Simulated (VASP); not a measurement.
# Si2W (I4/mmm) in VASP: a series of runs

Runs on Si2W. Level: r2SCAN. Tasks: single point.

All numbers are computed with VASP 6.6.1; they aren't measurements. Logs are shortened: lines on timing, memory, paths and dates and some standing lists are left out, and cuts for length are marked.

### 1 The cell of the first run

Symmetry: I4/mmm, No. 139, tetragonal system. The conventional cell has a = 3.211 Å, b = 3.211 Å, c = 7.805 Å, α = 90.00°, β = 90.00°, γ = 90.00°. Si (site symmetry 4mm) has 9 Si at 2.58 to 3.21 Å and 5 W at 2.61 Å within 3.4 Å. Within 3.4 Å of W (site symmetry 4/mmm) lie 10 Si at 2.61 Å and 4 W at 3.21 Å.

### 2 Single point, r2SCAN

The input, POSCAR:

```
Si2W
1.0
   -1.6056373919      1.6056373919      3.9023992727
    1.6056373919     -1.6056373919      3.9023992727
    1.6056373919      1.6056373919     -3.9023992727
Si W
2 1
Direct
    0.3348207363      0.3348207363      0.0000000000
    0.6651792637      0.6651792637      0.0000000000
    0.0000000000      0.0000000000      0.0000000000
```

The input, INCAR.step1:

```
ALGO = Normal ; EDIFF = 1E-4
ENCUT = 520 ; GGA = PE
ISMEAR = 0 ; LASPH = T
LCHARG = F ; LREAL = F
LWAVE = T ; NBANDS = 18
NELM = 100 ; PREC = Accurate
SIGMA = 0.1
```

The input, INCAR.step2:

```
ALGO = Normal ; EDIFF = 1E-7
ENCUT = 520 ; ISIF = 2
ISMEAR = 0 ; ISTART = 1
LASPH = T ; LCHARG = F
LMIXTAU = T ; LREAL = F
LWAVE = F ; METAGGA = R2SCAN
NBANDS = 18 ; NELM = 100
PREC = Accurate ; SIGMA = 0.1
```

The input, KPOINTS:

```
k-points
0
Gamma
  18 18 18
```

Potentials or basis: VASP PAW PBE potentials, release 64 (Si, W_sv).

The run is started by

```console
> cat potpaw_PBE.64/Si/POTCAR potpaw_PBE.64/W_sv/POTCAR > POTCAR
> cp INCAR.step1 INCAR
> mpirun -np 1 vasp_std > vasp.out
> cp INCAR.step2 INCAR
> mpirun -np 1 vasp_std > vasp.out
```

OUTCAR:

```text
EDIFF = 1E-7
   ENCUT = 520
   ISIF = 2
   ISMEAR = 0
   ISTART = 1
   LASPH = T
   LREAL = F
   METAGGA = R2SCAN
   NELM = 100
   PREC = Accurate

 ion  position               nearest neighbor table
   1  0.335  0.335  0.000-   2 2.58   3 2.61   3 2.61   3 2.61   3 2.61   3 2.61   2 2.63   2 2.63
                             2 2.63   2 2.63
   2  0.665  0.665  0.000-   1 2.58   3 2.61   3 2.61   3 2.61   3 2.61   3 2.61   1 2.63   1 2.63
                             1 2.63   1 2.63
   3  0.000  0.000  0.000-   2 2.61   2 2.61   2 2.61   1 2.61   2 2.61   1 2.61   1 2.61   1 2.61
                             1 2.61   2 2.61

  LATTYP: Found a body centered tetragonal cell.
 ALAT       =     3.2112747838
 C/A-ratio  =     2.4304362195

  Lattice vectors:

 A1 = (  -1.6056373919,   1.6056373919,   3.9023992727)
 A2 = (   1.6056373919,  -1.6056373919,   3.9023992727)
 A3 = (   1.6056373919,   1.6056373919,  -3.9023992727)

Analysis of symmetry for initial positions (statically):
=====================================================================
 Subroutine PRICEL returns:
 Original cell was already a primitive cell.

 Routine SETGRP: Setting up the symmetry group for a
 body centered tetragonal supercell.

 Subroutine GETGRP returns: Found 16 space group operations
 (whereof 16 operations were pure point group operations)
 out of a pool of 16 trial point group operations.

The static configuration has the point symmetry D_4h.

Analysis of symmetry for dynamics (positions and initial velocities):
=====================================================================
 Subroutine PRICEL returns:
 Original cell was already a primitive cell.

 Routine SETGRP: Setting up the symmetry group for a
 body centered tetragonal supercell.

 Subroutine GETGRP returns: Found 16 space group operations
 (whereof 16 operations were pure point group operations)
 out of a pool of 16 trial point group operations.

The dynamic configuration has the point symmetry D_4h.

 Subroutine INISYM returns: Found 16 space group operations
 (whereof 16 operations are pure point group operations),
 and found     1 'primitive' translations

----------------------------------------------------------------------------------------

                                     Primitive cell

  volume of cell :      40.2427

  direct lattice vectors                    reciprocal lattice vectors
    -1.605637392  1.605637392  3.902399273     0.000000000  0.311402813  0.128126305
     1.605637392 -1.605637392  3.902399273     0.311402813  0.000000000  0.128126305
     1.605637392  1.605637392 -3.902399273     0.311402813  0.311402813  0.000000000

  length of vectors
     4.514959906  4.514959906  4.514959906     0.336731439  0.336731439  0.440390081

  position of ions in fractional coordinates (direct lattice)
     0.334820736  0.334820736  0.000000000
     0.665179264  0.665179264  0.000000000
     0.000000000  0.000000000  0.000000000

  ion indices of the primitive-cell ions
   primitive index   ion index
                 1           1
                 2           2
                 3           3

----------------------------------------------------------------------------------------

 KPOINTS: k-points

Automatic generation of k-mesh.
 Grid dimensions read from file:
 generate k-points for:   18   18   18

 Generating k-lattice:

  Cartesian coordinates                     Fractional coordinates (reciprocal lattice)
     0.000000000  0.017300156  0.007118128     0.055555556 -0.000000000  0.000000000
     0.017300156  0.000000000  0.007118128    -0.000000000  0.055555556  0.000000000
     0.017300156  0.017300156  0.000000000     0.000000000  0.000000000  0.055555556

  Length of vectors
     0.018707302  0.018707302  0.024466116

  Shift w.r.t. Gamma in fractional coordinates (k-lattice)
     0.000000000  0.000000000  0.000000000

 Subroutine IBZKPT returns following result:
 ===========================================

 Found    480 irreducible k-points:

 Following reciprocal coordinates:
            Coordinates               Weight
  0.000000  0.000000  0.000000      1.000000
  0.055556 -0.000000  0.000000      8.000000
  0.111111 -0.000000  0.000000      8.000000
  0.166667  0.000000  0.000000      8.000000
  0.222222  0.000000  0.000000      8.000000
  0.277778 -0.000000  0.000000      8.000000
[... 16 lines left out ...]
 -0.277778  0.055556 -0.000000     16.000000
 -0.222222  0.055556  0.000000     16.000000
 [... further k-points ...]
   k-points           NKPTS =    480   k-points in BZ     NKDIM =    480   number of bands    NBANDS=     18
   number of dos      NEDOS =    301   number of ions     NIONS =      3
   total plane-waves  NPLWV =  46656
   dimension x,y,z NGX =    36 NGY =   36 NGZ =   36
   dimension x,y,z NGXF=    72 NGYF=   72 NGZF=   72
   ions per type =               2   1
   NGX,Y,Z   is equivalent  to a cutoff of  13.26, 13.26, 13.26 a.u.
   NGXF,Y,Z  is equivalent  to a cutoff of  26.51, 26.51, 26.51 a.u.
 SYSTEM =  unknown system
   PREC   = accura    normal or accurate (medium, high low for compatibility)
   ISTART =      1    job   : 0-new  1-cont  2-samecut
   ICHARG =      0    charge: 1-file 2-atom 10-const
   ISPIN  =      1    spin polarized calculation?
   LNONCOLLINEAR =      F non collinear calculations
   LSORBIT =      F    spin-orbit coupling
   LASPH  =      T    aspherical Exc in radial PAW
   ENCUT  =  520.0 eV  38.22 Ry    6.18 a.u.   8.39  8.39  8.39*2*pi/ulx,y,z
   NELM   =    100;   NELMIN=  2; NELMDL=  0     # of ELM steps
   EDIFF  = 0.1E-06   stopping-criterion for ELM
   LREAL  =      F    real-space projection
   EDIFFG = 0.1E-05   stopping-criterion for IOM
   NSW    =      0    number of steps for IOM
   IBRION =     -1    ionic relax: 0-MD 1-quasi-New 2-CG
   NFREE  =      0    steps in history (QN), initial steepest desc. (CG)
   ISIF   =      2    stress and relaxation
   ISYM   =      2    0-nonsym 1-usesym 2-fastsym
   POTIM  = 0.5000    time-step for ionic-motion
   TEBEG  =    0.0;   TEEND  =   0.0 temperature during run
   PSTRESS=    0.0 pullay stress
   NELECT =      22.0000    total number of electrons
   NUPDOWN=      -1.0000    fix difference up-down
   EMIN   =  10.00;   EMAX   =-10.00  energy-range for DOS
   EFERMI =   0.00;   METHOD = LEGACY
   ISMEAR =     0;   SIGMA  =   0.10  broadening in eV -4-tet -1-fermi 0-gaus
   EFERMI_NEDOS =   21; number of points for ismear=-14 and -15
   IALGO  =     38    algorithm
   IMIX   =      4    mixing-type and parameters
     AMIX     =   0.40;   BMIX     =  1.00
     AMIX_MAG =   1.60;   BMIX_MAG =  1.00
  volume/ion in A,a.u.               =      13.41        90.52
  Fermi-wavevector in a.u.,A,eV,Ry     =   1.338608  2.529603 24.379901  1.791872
  Thomas-Fermi vector in A             =   2.467065
   LORBIT       =      0    0 simple, 1 ext, 2 COOP (PROOUT), +10 PAW based schemes
   METAGGA = R2SCAN    functional components
   LHFCALC =     F    Hartree Fock is set to
   AEXX    =    0.0000 exact exchange contribution
   IVDW    =     0    specifies the selected vdW correction
   LEPSILON=     F    determine dielectric tensor
   LRPA    =     F    only Hartree local field effects (RPA)
 non-spin polarized calculation
 Gauss-broadening in eV      SIGMA  =   0.10
  energy-cutoff  :      520.00
  volume of cell :       40.24
 maximum number of plane-waves:      1111
 NGX is ok and might be reduce to    36

 number of electron      21.9999999 magnetization

 Free energy of the ion-electron system (eV)
  ---------------------------------------------------
  ext. energy  EPLUGINS =         0.00000000
  ---------------------------------------------------
  free energy    TOTEN  =       -69.81634724 eV

  energy without entropy =      -69.81550084  energy(sigma->0) =      -69.81592404

 E-fermi :  11.9924     XC(G=0): -13.5285

 val. band max:       11.8982796612   @ k =  -0.3889   0.4444   0.3889
 cond. band min:      12.0104568448   @ k =  -0.3889   0.5000   0.3333
 fundamental gap:      0.1121771836
 Fermi energy:        11.9924115510

 k-point     1 :       0.0000    0.0000    0.0000
  band No.  band energies     occupation
      1     -63.7515      2.00000
      2     -27.3843      2.00000
      3     -27.3550      2.00000
      4     -27.3550      2.00000
      5      -2.9035      2.00000
      6       4.7244      2.00000
[... 10 lines left out ...]
     17      18.0103      0.00000
     18      18.0103      0.00000

 k-point     2 :       0.0556   -0.0000    0.0000
  band No.  band energies     occupation
      1     -63.7513      2.00000
      2     -27.3837      2.00000
      3     -27.3623      2.00000
      4     -27.3543      2.00000
      5      -2.8408      2.00000
      6       4.7310      2.00000
[... 10 lines left out ...]
     17      18.0135      0.00000
     18      18.2536      0.00000

 k-point     3 :       0.1111   -0.0000    0.0000
  band No.  band energies     occupation
      1     -63.7505      2.00000
      2     -27.3837      2.00000
      3     -27.3819      2.00000
      4     -27.3523      2.00000
      5      -2.6541      2.00000
      6       4.7413      2.00000
[... 10 lines left out ...]
     17      18.0679      0.00000
     18      18.8497      0.00000

 k-point     4 :       0.1667    0.0000    0.0000
  band No.  band energies     occupation
      1     -63.7493      2.00000
      2     -27.4157      2.00000
      3     -27.3797      2.00000
      4     -27.3493      2.00000
      5      -2.3476      2.00000
      6       4.7211      2.00000
[... 375 lines left out ...]
      4     -27.3450      2.00000
      5      -0.8312      2.00000
      6       3.8741      2.00000
[... 10 lines left out ...]
     17      19.7626      0.00000
     18      20.6619      0.00000

 k-point    23 :      -0.2778    0.0556   -0.0000
  band No.  band energies     occupation
      1     -63.7460      2.00000
      2     -27.4954      2.00000
      3     -27.3720      2.00000
      4     -27.3488      2.00000
      5      -1.4331      2.00000
      6       4.4921      2.00000
[... 10 lines left out ...]
     17      19.4038      0.00000
     18      20.5245      0.00000

 k-point    24 :      -0.2222    0.0556    0.0000
  band No.  band energies     occupation
      1     -63.7476      2.00000
      2     -27.4540      2.00000
      3     -27.3753      2.00000
      4     -27.3528      2.00000
      5      -1.9403      2.00000
      6       4.8797      2.00000
[... 10 lines left out ...]
     17      18.6512      0.00000
     18      20.6892      0.00000

 [... further k-points ...]

------------------------ aborting loop because EDIFF is reached ----------------------------------------

  FORCE on cell =-STRESS in cart. coord.  units (eV):
  Direction    XX          YY          ZZ          XY          YZ          ZX
  --------------------------------------------------------------------------------------
  -------------------------------------------------------------------------------------
  Total        0.0883806      0.0883806      0.0161534      0.0000000      0.0000000     -0.0000000
  in kB        3.5186879      3.5186879      0.6431154      0.0000000      0.0000000     -0.0000000
  external PRESSURE =       2.5601637 kB  Pullay stress =       0.0000000 kB

 VOLUME and BASIS-vectors are now :
 -----------------------------------------------------------------------------
  energy-cutoff  :      520.00
  volume of cell :       40.24
      direct lattice vectors                 reciprocal lattice vectors
    -1.605637392  1.605637392  3.902399273     0.000000000  0.311402813  0.128126305
     1.605637392 -1.605637392  3.902399273     0.311402813  0.000000000  0.128126305
     1.605637392  1.605637392 -3.902399273     0.311402813  0.311402813  0.000000000

 POSITION                                       TOTAL-FORCE (eV/Angst)
 -----------------------------------------------------------------------------------
      0.00000      0.00000      2.61321        -0.000000     -0.000000     -0.007903
      0.00000      0.00000      5.19159         0.000000      0.000000      0.007903
      0.00000      0.00000      0.00000        -0.000000     -0.000000      0.000000
 -----------------------------------------------------------------------------------
    total drift:                                0.000000     -0.000000     -0.000000

  FREE ENERGIE OF THE ION-ELECTRON SYSTEM (eV)
  ---------------------------------------------------
  free  energy   TOTEN  =       -69.8163472369 eV

  energy  without entropy=      -69.8155008385  energy(sigma->0) =      -69.81592404
```

Wall time 78 min (1 thread of AMD EPYC 7R43 (Zen 3), shared host); peak memory 0.43 GiB.

Results:

- Free energy: -69.8163 eV
- Pressure: 0.3 GPa
- Largest force: 0.008 eV/Å
- Band gap on the k mesh: zero (bands 11 and 12 overlap by 1.30 eV)

Forces on the atoms (eV/Å):
```
Si   0.000  0.000 -0.008
Si   0.000  0.000  0.008
W    0.000  0.000  0.000
```

Levels at points of the mesh, in eV from the Fermi level:
| k point | band 9 | band 10 | band 11 | band 12 | band 13 | band 14 |
| --- | --- | --- | --- | --- | --- | --- |
| (0.00, 0.00, 0.00) | -3.06 | -3.06 | 0.59 | 3.03 | 3.16 | 3.18 |
| (0.50, 0.00, 0.00) | -3.02 | -2.88 | -0.50 | 2.92 | 2.99 | 4.20 |
| (0.50, 0.50, 0.00) | -5.34 | -3.47 | -2.01 | 3.06 | 3.28 | 3.42 |
| (0.50, 0.50, 0.50) | -0.97 | -0.97 | -0.54 | -0.54 | 0.78 | 4.92 |

Caveat: the PAW data sets were made with another functional, which shifts forces and pressure a little; spin-orbit coupling is left out, which moves the levels of the heavy elements.

(Part 1 of 2 ends here.)

The gap in the log of VASP goes by the Fermi energy; the results here count the filled bands.